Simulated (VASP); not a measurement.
# Mo (Im-3m) in VASP: single point with PBEsol

Aim: the single point of Mo with PBEsol.

Everything below comes from runs of VASP 6.6.1. Logs are shortened: lines on timing, memory, paths and dates and some standing lists are left out, and cuts for length are marked.

## (1) The cell of the first run

It takes space group Im-3m (No. 229, cubic). Conventional cell: a = 3.129 Å, b = 3.129 Å, c = 3.129 Å, α = 90.00°, β = 90.00°, γ = 90.00°. Mo (site symmetry m-3m) has 14 Mo at 2.71 to 3.13 Å within 3.6 Å.

## (2) Single point, PBEsol

INCAR reads:

```
PREC = Accurate ; ENCUT = 500
EDIFF = 1E-6 ; ISMEAR = 0
SIGMA = 0.1 ; LREAL = F
LASPH = T ; NELM = 120
ALGO = Normal ; ISIF = 2
LWAVE = F ; LCHARG = F
GGA = PS ; NBANDS = 13
GGA_COMPAT = F
```

KPOINTS reads:

```
Automatic mesh
0
Gamma
  18 18 18
```

POSCAR reads:

```
Mo
1.0
   -1.5646440366      1.5646440366      1.5646440366
    1.5646440366     -1.5646440366      1.5646440366
    1.5646440366      1.5646440366     -1.5646440366
Mo
1
Direct
    0.0000000000      0.0000000000      0.0000000000
```

Potentials or basis: VASP PAW PBE potentials, release 64 (Mo_sv).

Run with:

```sh
cat potpaw_PBE.64/Mo_sv/POTCAR > POTCAR
mpirun -np 1 vasp_std > vasp.out
```

OUTCAR:

```text
PREC = Accurate
   ENCUT = 500
   EDIFF = 1E-6
   ISMEAR = 0
   LREAL = F
   LASPH = T
   NELM = 120
   ISIF = 2
   GGA = PS

 ion  position               nearest neighbor table
   1  0.000  0.000  0.000-

  LATTYP: Found a body centered cubic cell.
 ALAT       =     3.1292880732

  Lattice vectors:

 A1 = (  -1.5646440366,   1.5646440366,   1.5646440366)
 A2 = (   1.5646440366,  -1.5646440366,   1.5646440366)
 A3 = (   1.5646440366,   1.5646440366,  -1.5646440366)

Analysis of symmetry for initial positions (statically):
=====================================================================
 Subroutine PRICEL returns:
 Original cell was already a primitive cell.

 Routine SETGRP: Setting up the symmetry group for a
 body centered cubic supercell.

 Subroutine GETGRP returns: Found 48 space group operations
 (whereof 48 operations were pure point group operations)
 out of a pool of 48 trial point group operations.

The static configuration has the point symmetry O_h .

Analysis of symmetry for dynamics (positions and initial velocities):
=====================================================================
 Subroutine PRICEL returns:
 Original cell was already a primitive cell.

 Routine SETGRP: Setting up the symmetry group for a
 body centered cubic supercell.

 Subroutine GETGRP returns: Found 48 space group operations
 (whereof 48 operations were pure point group operations)
 out of a pool of 48 trial point group operations.

The dynamic configuration has the point symmetry O_h .

 Subroutine INISYM returns: Found 48 space group operations
 (whereof 48 operations are pure point group operations),
 and found     1 'primitive' translations

----------------------------------------------------------------------------------------

                                     Primitive cell

  volume of cell :      15.3217

  direct lattice vectors                    reciprocal lattice vectors
    -1.564644037  1.564644037  1.564644037     0.000000000  0.319561503  0.319561503
     1.564644037 -1.564644037  1.564644037     0.319561503  0.000000000  0.319561503
     1.564644037  1.564644037 -1.564644037     0.319561503  0.319561503  0.000000000

  length of vectors
     2.710042967  2.710042967  2.710042967     0.451928212  0.451928212  0.451928212

  position of ions in fractional coordinates (direct lattice)
     0.000000000  0.000000000  0.000000000

  ion indices of the primitive-cell ions
   primitive index   ion index
                 1           1

----------------------------------------------------------------------------------------

 KPOINTS: Automatic mesh

Automatic generation of k-mesh.
 Grid dimensions read from file:
 generate k-points for:   18   18   18

 Generating k-lattice:

  Cartesian coordinates                     Fractional coordinates (reciprocal lattice)
     0.000000000  0.017753417  0.017753417     0.055555556  0.000000000  0.000000000
     0.017753417  0.000000000  0.017753417     0.000000000  0.055555556  0.000000000
     0.017753417  0.017753417  0.000000000     0.000000000  0.000000000  0.055555556

  Length of vectors
     0.025107123  0.025107123  0.025107123

  Shift w.r.t. Gamma in fractional coordinates (k-lattice)
     0.000000000  0.000000000  0.000000000

 Subroutine IBZKPT returns following result:
 ===========================================

 Found    195 irreducible k-points:

 Following reciprocal coordinates:
            Coordinates               Weight
  0.000000  0.000000  0.000000      1.000000
  0.055556  0.000000  0.000000     12.000000
  0.111111  0.000000  0.000000     12.000000
  0.166667  0.000000  0.000000     12.000000
  0.222222  0.000000  0.000000     12.000000
  0.277778  0.000000  0.000000     12.000000
[... 16 lines left out ...]
  0.333333  0.111111  0.000000     48.000000
  0.388889  0.111111 -0.000000     48.000000
 [... further k-points ...]
   k-points           NKPTS =    195   k-points in BZ     NKDIM =    195   number of bands    NBANDS=     13
   number of dos      NEDOS =    301   number of ions     NIONS =      1
   total plane-waves  NPLWV =   8000
   dimension x,y,z NGX =    20 NGY =   20 NGZ =   20
   dimension x,y,z NGXF=    40 NGYF=   40 NGZF=   40
   ions per type =               1
   NGX,Y,Z   is equivalent  to a cutoff of  12.27, 12.27, 12.27 a.u.
   NGXF,Y,Z  is equivalent  to a cutoff of  24.54, 24.54, 24.54 a.u.
 SYSTEM =  unknown system
   PREC   = accura    normal or accurate (medium, high low for compatibility)
   ISTART =      0    job   : 0-new  1-cont  2-samecut
   ICHARG =      2    charge: 1-file 2-atom 10-const
   ISPIN  =      1    spin polarized calculation?
   LNONCOLLINEAR =      F non collinear calculations
   LSORBIT =      F    spin-orbit coupling
   LASPH  =      T    aspherical Exc in radial PAW
   ENCUT  =  500.0 eV  36.75 Ry    6.06 a.u.   4.94  4.94  4.94*2*pi/ulx,y,z
   NELM   =    120;   NELMIN=  2; NELMDL= -5     # of ELM steps
   EDIFF  = 0.1E-05   stopping-criterion for ELM
   LREAL  =      F    real-space projection
   EDIFFG = 0.1E-04   stopping-criterion for IOM
   NSW    =      0    number of steps for IOM
   IBRION =     -1    ionic relax: 0-MD 1-quasi-New 2-CG
   NFREE  =      0    steps in history (QN), initial steepest desc. (CG)
   ISIF   =      2    stress and relaxation
   ISYM   =      2    0-nonsym 1-usesym 2-fastsym
   POTIM  = 0.5000    time-step for ionic-motion
   TEBEG  =    0.0;   TEEND  =   0.0 temperature during run
   PSTRESS=    0.0 pullay stress
   NELECT =      14.0000    total number of electrons
   NUPDOWN=      -1.0000    fix difference up-down
   EMIN   =  10.00;   EMAX   =-10.00  energy-range for DOS
   EFERMI =   0.00;   METHOD = LEGACY
   ISMEAR =     0;   SIGMA  =   0.10  broadening in eV -4-tet -1-fermi 0-gaus
   EFERMI_NEDOS =   21; number of points for ismear=-14 and -15
   IALGO  =     38    algorithm
   IMIX   =      4    mixing-type and parameters
     AMIX     =   0.40;   BMIX     =  1.00
     AMIX_MAG =   1.60;   BMIX_MAG =  1.00
  volume/ion in A,a.u.               =      15.32       103.40
  Fermi-wavevector in a.u.,A,eV,Ry     =   1.588603  3.002024 34.336459  2.523659
  Thomas-Fermi vector in A             =   2.687581
   LORBIT       =      0    0 simple, 1 ext, 2 COOP (PROOUT), +10 PAW based schemes
   GGA     = PS    functional components
   LHFCALC =     F    Hartree Fock is set to
   AEXX    =    0.0000 exact exchange contribution
   IVDW    =     0    specifies the selected vdW correction
   LEPSILON=     F    determine dielectric tensor
   LRPA    =     F    only Hartree local field effects (RPA)
 non-spin polarized calculation
 Gauss-broadening in eV      SIGMA  =   0.10
  energy-cutoff  :      500.00
  volume of cell :       15.32
 maximum number of plane-waves:       402
   NGX =  9   NGY =  9   NGZ =  9

 number of electron      13.9999998 magnetization

 Free energy of the ion-electron system (eV)
  ---------------------------------------------------
  ext. energy  EPLUGINS =         0.00000000
  ---------------------------------------------------
  free energy    TOTEN  =       -11.77796647 eV

  energy without entropy =      -11.77565347  energy(sigma->0) =      -11.77680997

 E-fermi :  12.8090     XC(G=0): -13.6421

 val. band max:       12.8076099910   @ k =  -0.3889   0.4444   0.2778
 cond. band min:      12.8135003897   @ k =   0.3889   0.1111  -0.0000
 fundamental gap:      0.0058903987
 Fermi energy:        12.8090409906

 k-point     1 :       0.0000    0.0000    0.0000
  band No.  band energies     occupation
      1     -48.4072      2.00000
      2     -21.6463      2.00000
      3     -21.6463      2.00000
      4     -21.6463      2.00000
      5       5.4389      2.00000
      6      11.3838      2.00000
      7      11.3838      2.00000
      8      11.3838      2.00000
      9      14.4736      0.00000
     10      14.4736      0.00000
     11      27.6268      0.00000
     12      27.6268      0.00000
     13      27.6268      0.00000

 k-point     2 :       0.0556    0.0000    0.0000
  band No.  band energies     occupation
      1     -48.3987      2.00000
      2     -21.6951      2.00000
      3     -21.6613      2.00000
      4     -21.6467      2.00000
      5       5.5797      2.00000
      6      11.3033      2.00000
      7      11.3709      2.00000
      8      11.5162      2.00000
      9      14.3523      0.00000
     10      14.4754      0.00000
     11      27.7354      0.00000
     12      27.8643      0.00000
     13      27.9166      0.00000

 k-point     3 :       0.1111    0.0000    0.0000
  band No.  band energies     occupation
      1     -48.3741      2.00000
      2     -21.8340      2.00000
      3     -21.7041      2.00000
      4     -21.6478      2.00000
      5       5.9808      2.00000
      6      11.0798      2.00000
      7      11.3135      2.00000
      8      11.9078      2.00000
      9      14.0865      0.00000
     10      14.4861      0.00000
     11      27.9980      0.00000
     12      28.5563      0.00000
     13      28.6418      0.00000
[... 305 lines left out ...]
 k-point    23 :       0.3333    0.1111    0.0000
  band No.  band energies     occupation
      1     -48.1420      2.00000
      2     -22.9516      2.00000
      3     -22.1162      2.00000
      4     -21.7228      2.00000
      5       7.8882      2.00000
      6       9.5759      2.00000
      7      12.1680      2.00000
      8      14.2656      0.00000
      9      15.3027      0.00000
     10      17.4530      0.00000
     11      25.6327      0.00000
     12      26.4167      0.00000
     13      30.9554      0.00000

 k-point    24 :       0.3889    0.1111   -0.0000
  band No.  band energies     occupation
      1     -48.1179      2.00000
      2     -23.0558      2.00000
      3     -22.1658      2.00000
      4     -21.7250      2.00000
      5       7.7424      2.00000
      6       9.4457      2.00000
      7      12.8135      0.94971
      8      14.3899      0.00000
      9      15.5681      0.00000
     10      18.3560      0.00000
     11      24.7545      0.00000
     12      25.6564      0.00000
     13      30.0150      0.00000

 [... further k-points ...]

------------------------ aborting loop because EDIFF is reached ----------------------------------------

  FORCE on cell =-STRESS in cart. coord.  units (eV):
  Direction    XX          YY          ZZ          XY          YZ          ZX
  --------------------------------------------------------------------------------------
  -------------------------------------------------------------------------------------
  Total        0.0561893      0.0561893      0.0561893     -0.0000000     -0.0000000      0.0000000
  in kB        5.8756682      5.8756682      5.8756682     -0.0000000     -0.0000000      0.0000000
  external PRESSURE =       5.8756682 kB  Pullay stress =       0.0000000 kB

 VOLUME and BASIS-vectors are now :
 -----------------------------------------------------------------------------
  energy-cutoff  :      500.00
  volume of cell :       15.32
      direct lattice vectors                 reciprocal lattice vectors
    -1.564644037  1.564644037  1.564644037     0.000000000  0.319561503  0.319561503
     1.564644037 -1.564644037  1.564644037     0.319561503  0.000000000  0.319561503
     1.564644037  1.564644037 -1.564644037     0.319561503  0.319561503  0.000000000

 POSITION                                       TOTAL-FORCE (eV/Angst)
 -----------------------------------------------------------------------------------
      0.00000      0.00000      0.00000         0.000000      0.000000      0.000000
 -----------------------------------------------------------------------------------
    total drift:                                0.000000     -0.000000      0.000000

  FREE ENERGIE OF THE ION-ELECTRON SYSTEM (eV)
  ---------------------------------------------------
  free  energy   TOTEN  =       -11.7779664716 eV

  energy  without entropy=      -11.7756534730  energy(sigma->0) =      -11.77680997
```

Run time: 28 s. Hardware: 1 thread of Intel Xeon 8481C, shared host; peak memory 0.15 GiB.

What came out:

```
Free energy            : -11.7780 eV
Pressure               : 0.6 GPa
Band gap on the k mesh : zero (bands 7 and 8 overlap by 5.53 eV)
```

Levels at points of the mesh, in eV from the Fermi level:
```csv
k point,band 3,band 4,band 5,band 6,band 7,band 8,band 9,band 10,band 11,band 12
"(0.00, 0.00, 0.00)",-34.46,-34.46,-7.37,-1.43,-1.43,-1.43,1.66,1.66,14.82,14.82
"(0.50, 0.00, 0.00)",-34.93,-34.47,-5.49,-3.53,1.66,1.71,2.36,4.90,11.93,11.95
"(0.50, 0.50, 0.50)",-35.49,-35.49,-5.64,-5.64,4.11,4.11,4.11,9.16,9.16,9.16
```

Caveat: the PAW data sets were made with another functional, which shifts forces and pressure a little.
